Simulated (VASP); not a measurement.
# Rb in VASP: notebook

Runs on Rb. Level: PBEsol. Tasks: single point.

Program: VASP 6.6.1. These are calculated values, not measurements. Logs are shortened: lines on timing, memory, paths and dates and some standing lists are left out, and cuts for length are marked.

## (1) The cell of the first run

The typed cell holds 4 atoms: a = 4.881 Å, b = 4.881 Å, c = 14.633 Å, α = 90.00°, β = 90.00°, γ = 84.01°.

## (2) Single point, PBEsol

INCAR

```
PREC     = Accurate       # precision mode
ENCUT    = 520            # plane-wave cutoff, eV
EDIFF    = 1E-6           # SCF threshold, eV
ISMEAR   = 0              # smearing method
SIGMA    = 0.1            # smearing width, eV
LREAL    = False          # projectors in reciprocal space
LASPH    = True           # aspherical terms in the spheres
NELM     = 100            # most SCF steps
ALGO     = Normal         # electronic algorithm
ISIF     = 2              # what is computed and relaxed
LWAVE    = False          # write WAVECAR
LCHARG   = False          # write CHGCAR
GGA      = PS             # functional
NBANDS   = 26             # bands
```

KPOINTS

```
regular mesh
0
Gamma
  10 10 4
```

POSCAR

```
Rb
1.0
    3.6266352238     -3.2660575463      0.0000000000
    3.6266352238      3.2660575463      0.0000000000
    0.0000000000      0.0000000000     14.6325941189
Rb
4
Direct
    0.7498688600      0.2501311400      0.1250229735
    0.7501311400      0.2498688600      0.6250229735
    0.2501311400      0.7498688600      0.8749770265
    0.2498688600      0.7501311400      0.3749770265
```

Potentials or basis: VASP PAW PBE potentials, release 64 (Rb_sv).

Launch:

```
$ cat potpaw_PBE.64/Rb_sv/POTCAR > POTCAR
$ mpirun -np 1 vasp_std > vasp.out
```

OUTCAR:

```text
PREC = Accurate
   ENCUT = 520
   EDIFF = 1E-6
   ISMEAR = 0
   LREAL = False
   LASPH = True
   NELM = 100
   ISIF = 2
   GGA = PS

 ion  position               nearest neighbor table
   1  0.750  0.250  0.125-   3 4.90   4 4.90   4 4.90   3 4.91   4 5.15   4 5.15   3 5.15   3 5.15

   2  0.750  0.250  0.625-   4 4.90   3 4.90   3 4.90   4 4.91   3 5.15   3 5.15   4 5.15   4 5.15

   3  0.250  0.750  0.875-   1 4.90   2 4.90   2 4.90   1 4.91   2 5.15   2 5.15   1 5.15   1 5.15

   4  0.250  0.750  0.375-   2 4.90   1 4.90   1 4.90   2 4.91   1 5.15   1 5.15   2 5.15   2 5.15

  LATTYP: Found a base centered orthorhombic cell.
 ALAT       =     6.5321150926
 B/A-ratio  =     1.1104015077
 C/A-ratio  =     2.2401004746

  Lattice vectors:

 A1 = (  -3.6266352238,  -3.2660575463,   0.0000000000)
 A2 = (   3.6266352238,  -3.2660575463,   0.0000000000)
 A3 = (   0.0000000000,   0.0000000000,  14.6325941189)

Analysis of symmetry for initial positions (statically):
=====================================================================
 Subroutine PRICEL returns:
 Original cell was already a primitive cell.

 Routine SETGRP: Setting up the symmetry group for a
 base centered orthorhombic supercell.

 Subroutine GETGRP returns: Found  8 space group operations
 (whereof  4 operations were pure point group operations)
 out of a pool of  8 trial point group operations.

The static configuration has the point symmetry C_2h.
 The point group associated with its full space group is D_2h.

Analysis of symmetry for dynamics (positions and initial velocities):
=====================================================================
 Subroutine PRICEL returns:
 Original cell was already a primitive cell.

 Routine SETGRP: Setting up the symmetry group for a
 base centered orthorhombic supercell.

 Subroutine GETGRP returns: Found  8 space group operations
 (whereof  4 operations were pure point group operations)
 out of a pool of  8 trial point group operations.

The dynamic configuration has the point symmetry C_2h.
 The point group associated with its full space group is D_2h.

 Subroutine INISYM returns: Found  8 space group operations
 (whereof  4 operations are pure point group operations),
 and found     1 'primitive' translations

----------------------------------------------------------------------------------------

[... 95 lines left out ...]
   NELM   =    100;   NELMIN=  2; NELMDL= -5     # of ELM steps
   EDIFF  = 0.1E-05   stopping-criterion for ELM
   LREAL  =      F    real-space projection
   EDIFFG = 0.1E-04   stopping-criterion for IOM
   NSW    =      0    number of steps for IOM
   IBRION =     -1    ionic relax: 0-MD 1-quasi-New 2-CG
   NFREE  =      0    steps in history (QN), initial steepest desc. (CG)
   ISIF   =      2    stress and relaxation
   ISYM   =      2    0-nonsym 1-usesym 2-fastsym
   POTIM  = 0.5000    time-step for ionic-motion
   TEBEG  =    0.0;   TEEND  =   0.0 temperature during run
   PSTRESS=    0.0 pullay stress
   NELECT =      36.0000    total number of electrons
   NUPDOWN=      -1.0000    fix difference up-down
   EMIN   =  10.00;   EMAX   =-10.00  energy-range for DOS
   EFERMI =   0.00;   METHOD = LEGACY
   ISMEAR =     0;   SIGMA  =   0.10  broadening in eV -4-tet -1-fermi 0-gaus
   EFERMI_NEDOS =   21; number of points for ismear=-14 and -15
   IALGO  =     38    algorithm
   IMIX   =      4    mixing-type and parameters
     AMIX     =   0.40;   BMIX     =  1.00
     AMIX_MAG =   1.60;   BMIX_MAG =  1.00
  volume/ion in A,a.u.               =      86.66       584.81
  Fermi-wavevector in a.u.,A,eV,Ry     =   0.769513  1.454169  8.056694  0.592150
  Thomas-Fermi vector in A             =   1.870518
   LORBIT       =      0    0 simple, 1 ext, 2 COOP (PROOUT), +10 PAW based schemes
   GGA     = PS    functional components
   LHFCALC =     F    Hartree Fock is set to
   AEXX    =    0.0000 exact exchange contribution
   IVDW    =     0    specifies the selected vdW correction
   LEPSILON=     F    determine dielectric tensor
   LRPA    =     F    only Hartree local field effects (RPA)
 non-spin polarized calculation
 Gauss-broadening in eV      SIGMA  =   0.10
  energy-cutoff  :      520.00
  volume of cell :      346.64
 maximum number of plane-waves:      9381
   NGX = 19   NGY = 19   NGZ = 55

 number of electron      36.0000000 magnetization

 Free energy of the ion-electron system (eV)
  ---------------------------------------------------
  ext. energy  EPLUGINS =         0.00000000
  ---------------------------------------------------
  free energy    TOTEN  =        -4.10449046 eV

  energy without entropy =       -4.08499942  energy(sigma->0) =       -4.09474494

 E-fermi :   0.0456     XC(G=0):  -5.6435

 val. band max:        0.0084184478   @ k =  -0.4000   0.1000   0.0000
 cond. band min:       0.0483879432   @ k =   0.2000   0.0000   0.5000
 fundamental gap:      0.0399694954
 Fermi energy:         0.0455685432

 k-point     1 :       0.0000    0.0000    0.0000
  band No.  band energies     occupation
      1     -28.7726      2.00000
      2     -28.7698      2.00000
      3     -28.7698      2.00000
      4     -28.7669      2.00000
      5     -12.9218      2.00000
      6     -12.8702      2.00000
[... 685 lines left out ...]
     25       2.1689      0.00000
     26       2.1776      0.00000

 [... further k-points ...]

------------------------ aborting loop because EDIFF is reached ----------------------------------------

  FORCE on cell =-STRESS in cart. coord.  units (eV):
  Direction    XX          YY          ZZ          XY          YZ          ZX
  --------------------------------------------------------------------------------------
  -------------------------------------------------------------------------------------
  Total       -0.0025504      0.0453877     -0.0531991      0.0000000      0.0000000      0.0000000
  in kB       -0.0117882      0.2097828     -0.2458873      0.0000000      0.0000000      0.0000000
  external PRESSURE =      -0.0159642 kB  Pullay stress =       0.0000000 kB

 VOLUME and BASIS-vectors are now :
 -----------------------------------------------------------------------------
  energy-cutoff  :      520.00
  volume of cell :      346.64
      direct lattice vectors                 reciprocal lattice vectors
     3.626635224 -3.266057546  0.000000000     0.137868842 -0.153089770  0.000000000
     3.626635224  3.266057546  0.000000000     0.137868842  0.153089770  0.000000000
     0.000000000  0.000000000 14.632594119     0.000000000  0.000000000  0.068340582

 POSITION                                       TOTAL-FORCE (eV/Angst)
 -----------------------------------------------------------------------------------
      3.62664     -1.63217      1.82941         0.000000     -0.000150     -0.000268
      3.62664     -1.63389      9.14571         0.000000      0.000150     -0.000268
      3.62664      1.63217     12.80318         0.000000      0.000150      0.000268
      3.62664      1.63389      5.48689         0.000000     -0.000150      0.000268
 -----------------------------------------------------------------------------------
    total drift:                                0.000000     -0.000000     -0.000000

  FREE ENERGIE OF THE ION-ELECTRON SYSTEM (eV)
  ---------------------------------------------------
  free  energy   TOTEN  =        -4.1044904605 eV

  energy  without entropy=       -4.0849994237  energy(sigma->0) =       -4.09474494
```

stdout:

```text
POSCAR found type information on POSCAR Rb
 POSCAR found :  1 types and       4 ions
 scaLAPACK will be used
 -----------------------------------------------------------------------------
|                                                                             |
|                                                                             |
|     You enforced a specific xc type in the INCAR file but a different       |
|     I HOPE YOU KNOW WHAT YOU ARE DOING!                                     |
|                                                                             |
 -----------------------------------------------------------------------------

 LDA part: xc-table for (Slater+PW92), standard interpolation
 POSCAR, INCAR and KPOINTS ok, starting setup
 FFT: planning ... GRIDC
 FFT: planning ... GRID_SOFT
 FFT: planning ... GRID
 WAVECAR not read
 entering main loop
```

Wall time 7.1 min (1 thread of Intel Xeon Platinum 8488C (Sapphire Rapids), shared host); peak memory 0.76 GiB.

Results:

```yaml
Free_energy: -4.1045 eV
Pressure: 0.0 GPa
Band_gap_on_the_k_mesh: zero (bands 18 and 19 overlap by 2.06 eV)
```

Levels at points of the mesh, in eV from the Fermi level:
```csv
k point,band 15,band 16,band 17,band 18,band 19,band 20,band 21,band 22
"(0.00, 0.00, 0.00)",-12.86,-12.86,-2.03,-1.18,-1.18,0.49,1.22,1.97
"(0.50, 0.00, 0.00)",-12.87,-12.87,-0.22,-0.22,0.14,0.14,0.71,0.71
"(0.50, 0.50, 0.00)",-12.90,-12.88,0.52,0.83,1.14,1.14,1.28,1.39
"(0.00, 0.00, 0.50)",-12.86,-12.86,-1.81,-1.81,-0.26,-0.26,1.91,1.91
"(0.50, 0.00, 0.50)",-12.87,-12.87,-0.08,-0.08,-0.08,-0.08,1.15,1.15
"(0.50, 0.50, 0.50)",-12.89,-12.89,0.72,0.72,1.00,1.00,1.30,1.30
```

Caveat: the PAW data sets were made with another functional, which shifts forces and pressure a little.

## (3) Single point, PBEsol

INCAR

```
SYSTEM = Rb
  PREC = Accurate
  ENCUT = 500
  EDIFF = 1E-6
  ISMEAR = 0
  SIGMA = 0.1
  LREAL = .FALSE.
  LASPH = .TRUE.
  NELM = 120
  ALGO = Normal
  ISIF = 2
  LWAVE = .FALSE.
  LCHARG = .FALSE.
  GGA = PS
  NBANDS = 10
  GGA_COMPAT = .FALSE.
```

KPOINTS

```
regular mesh
0
G
  4 4 4
  0 0 0
```

POSCAR

```
Rb
1.0
   -2.9545118615      2.9545118615      2.7308451955
    2.9545118615     -2.9545118615      2.7308451955
    2.9545118615      2.9545118615     -2.7308451955
Rb
1
Direct
    0.0000000000      0.0000000000      0.0000000000
```

Potentials or basis: VASP PAW PBE potentials, release 64 (Rb_sv).

Launch:

```
$ cat potpaw_PBE.64/Rb_sv/POTCAR > POTCAR
$ mpirun -np 1 vasp_std > vasp.out
```

OUTCAR:

```text
SYSTEM = Rb
   PREC = Accurate
   ENCUT = 500
   EDIFF = 1E-6
   ISMEAR = 0
   LREAL = .FALSE.
   LASPH = .TRUE.
   NELM = 120
   ISIF = 2
   GGA = PS

 ion  position               nearest neighbor table
   1  0.000  0.000  0.000-

  LATTYP: Found a body centered tetragonal cell.
 ALAT       =     5.9090237230
 C/A-ratio  =     0.9242965754

  Lattice vectors:

 A1 = (  -2.9545118615,   2.9545118615,   2.7308451955)
 A2 = (   2.9545118615,  -2.9545118615,   2.7308451955)
 A3 = (   2.9545118615,   2.9545118615,  -2.7308451955)

Analysis of symmetry for initial positions (statically):
=====================================================================
 Subroutine PRICEL returns:
 Original cell was already a primitive cell.

 Routine SETGRP: Setting up the symmetry group for a
 body centered tetragonal supercell.

 Subroutine GETGRP returns: Found 16 space group operations
 (whereof 16 operations were pure point group operations)
 out of a pool of 16 trial point group operations.

The static configuration has the point symmetry D_4h.

Analysis of symmetry for dynamics (positions and initial velocities):
=====================================================================
 Subroutine PRICEL returns:
 Original cell was already a primitive cell.

 Routine SETGRP: Setting up the symmetry group for a
 body centered tetragonal supercell.

 Subroutine GETGRP returns: Found 16 space group operations
 (whereof 16 operations were pure point group operations)
 out of a pool of 16 trial point group operations.

The dynamic configuration has the point symmetry D_4h.

 Subroutine INISYM returns: Found 16 space group operations
 (whereof 16 operations are pure point group operations),
 and found     1 'primitive' translations

----------------------------------------------------------------------------------------

                                     Primitive cell

  volume of cell :      95.3517

[... 98 lines left out ...]
   LORBIT       =      0    0 simple, 1 ext, 2 COOP (PROOUT), +10 PAW based schemes
   GGA     = PS    functional components
   LHFCALC =     F    Hartree Fock is set to
   AEXX    =    0.0000 exact exchange contribution
   IVDW    =     0    specifies the selected vdW correction
   LEPSILON=     F    determine dielectric tensor
   LRPA    =     F    only Hartree local field effects (RPA)
 non-spin polarized calculation
 Gauss-broadening in eV      SIGMA  =   0.10
  energy-cutoff  :      500.00
  volume of cell :       95.35
 maximum number of plane-waves:      2446
   NGX = 19   NGY = 19   NGZ = 19

 number of electron       9.0000000 magnetization

 Free energy of the ion-electron system (eV)
  ---------------------------------------------------
  ext. energy  EPLUGINS =         0.00000000
  ---------------------------------------------------
  free energy    TOTEN  =        -0.97084025 eV

  energy without entropy =       -0.95601237  energy(sigma->0) =       -0.96342631

 E-fermi :  -0.1663     XC(G=0):  -5.4062

 val. band max:       -0.2143830159   @ k =   0.5000   0.2500   0.0000
 cond. band min:      -0.0826787790   @ k =   0.2500   0.2500   0.0000
 fundamental gap:      0.1317042369
 Fermi energy:        -0.1662826936

 k-point     1 :       0.0000    0.0000    0.0000
  band No.  band energies     occupation
      1     -29.0367      2.00000
      2     -13.0880      2.00000
      3     -13.0880      2.00000
      4     -13.0877      2.00000
      5      -2.0643      2.00000
      6       3.2355      0.00000
      7       3.6398      0.00000
      8       3.6398      0.00000
      9       4.1205      0.00000
     10       4.6725      0.00000
[... 144 lines left out ...]
 k-point    13 :       0.5000    0.5000    0.5000
  band No.  band energies     occupation
      1     -29.0308      2.00000
      2     -13.1504      2.00000
      3     -13.1504      2.00000
      4     -13.1378      2.00000
      5       1.0455      0.00000
      6       1.2266      0.00000
      7       2.7280      0.00000
      8       2.7280      0.00000
      9       3.4944      0.00000
     10       4.4199      0.00000

------------------------ aborting loop because EDIFF is reached ----------------------------------------

  FORCE on cell =-STRESS in cart. coord.  units (eV):
  Direction    XX          YY          ZZ          XY          YZ          ZX
  --------------------------------------------------------------------------------------
  -------------------------------------------------------------------------------------
  Total       -0.0607167     -0.0607167     -0.1862672      0.0000000      0.0000000     -0.0000000
  in kB       -1.0202107     -1.0202107     -3.1298129      0.0000000      0.0000000     -0.0000000
  external PRESSURE =      -1.7234114 kB  Pullay stress =       0.0000000 kB

 VOLUME and BASIS-vectors are now :
 -----------------------------------------------------------------------------
  energy-cutoff  :      500.00
  volume of cell :       95.35
      direct lattice vectors                 reciprocal lattice vectors
    -2.954511861  2.954511861  2.730845196     0.000000000  0.169232693  0.183093498
     2.954511861 -2.954511861  2.730845196     0.169232693  0.000000000  0.183093498
     2.954511861  2.954511861 -2.730845196     0.169232693  0.169232693  0.000000000

 POSITION                                       TOTAL-FORCE (eV/Angst)
 -----------------------------------------------------------------------------------
      0.00000      0.00000      0.00000         0.000000     -0.000000     -0.000000
 -----------------------------------------------------------------------------------
    total drift:                               -0.000000      0.000000      0.000000

  FREE ENERGIE OF THE ION-ELECTRON SYSTEM (eV)
  ---------------------------------------------------
  free  energy   TOTEN  =        -0.9708402550 eV

  energy  without entropy=       -0.9560123704  energy(sigma->0) =       -0.96342631
```

stdout:

```text
POSCAR found type information on POSCAR Rb
 POSCAR found :  1 types and       1 ions
 scaLAPACK will be used
 -----------------------------------------------------------------------------
|                                                                             |
|                                                                             |
|     You enforced a specific xc type in the INCAR file but a different       |
|     I HOPE YOU KNOW WHAT YOU ARE DOING!                                     |
|                                                                             |
 -----------------------------------------------------------------------------

 LDA part: xc-table for (Slater+PW92), standard interpolation
 POSCAR, INCAR and KPOINTS ok, starting setup
 FFT: planning ... GRIDC
 FFT: planning ... GRID_SOFT
 FFT: planning ... GRID
 WAVECAR not read
 entering main loop
```

Run time: 11 s. Hardware: 1 thread of Intel Xeon 8481C, shared host; peak memory 0.19 GiB.

What came out:

- Free energy: -0.9708 eV
- Pressure: -0.2 GPa
- Band gap on the k mesh: zero (an odd number of electrons rules out a gap without spin polarisation)

Stress tensor (GPa, compression positive):
```
-0.10  0.00  0.00
 0.00 -0.10  0.00
 0.00  0.00 -0.31
```

Levels at points of the mesh, in eV from the Fermi level:
```csv
k point,band 2,band 3,band 4,band 5,band 6,band 7
"(0.00, 0.00, 0.00)",-12.92,-12.92,-12.92,-1.90,3.40,3.81
"(0.50, 0.00, 0.00)",-13.00,-12.95,-12.92,0.32,0.83,2.47
"(0.50, 0.50, 0.00)",-13.00,-12.95,-12.92,0.16,0.65,2.88
"(0.50, 0.50, 0.50)",-12.98,-12.98,-12.97,1.21,1.39,2.89
```

Caveat: the k points lie up to 0.39 Å⁻¹ apart, too coarse for converged energies and pressures of a metal; the PAW data sets were made with another functional, which shifts forces and pressure a little.

The gap in the log of VASP goes by the Fermi energy; the results here count the filled bands.